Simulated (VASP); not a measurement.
FeCo, 2 atoms in the cell. The structure is tetragonal, space group P4/mmm (No. 123). The conventional cell has a = 2.816 Å, b = 2.816 Å, c = 2.862 Å, α = 90.00°, β = 90.00°, γ = 90.00°. Fe (site symmetry 4/mmm) has 8 Co at 2.45 Å and 6 Fe at 2.82 to 2.86 Å within 3.2 Å. Co (site symmetry 4/mmm) has 8 Fe at 2.45 Å and 6 Co at 2.82 to 2.86 Å within 3.2 Å.  This cell differs from its parent crystal: biaxial strain in the a-b plane: -1.0 %.

```yaml
Program: VASP 6.6.1
Task: single point
Functional: PBE
Potentials_or_basis: VASP PAW PBE potentials, release 64 (Fe, Co)
Cutoff: 600 eV
k_mesh: 14 × 14 × 14
Occupations: gaussian, width 0.1 eV
Spin: collinear spin, ferromagnetic start
Starting_moments: "[3.09, 2.02] μB"
Dipole_correction: no
Further_INCAR_settings: ALGO = Normal; EDIFF = 1e-06; NBANDS = 20
```

Potentials or basis: VASP PAW PBE potentials, release 64 (Fe, Co).

The run is started by

```console
$ cat potpaw_PBE.64/Fe/POTCAR potpaw_PBE.64/Co/POTCAR > POTCAR
$ mpirun -np 1 vasp_std > vasp.out
```

Hardware: 1 thread of Oxide Virtual Turin-like Processor, on a shared host.

Task: How long does it take, and how much memory?

Result: Run time: 5.5 min on 1 thread of Oxide Virtual Turin-like Processor, with other jobs on the host, peak memory 0.32 GiB. Counts: scf iterations 15, k points 288.
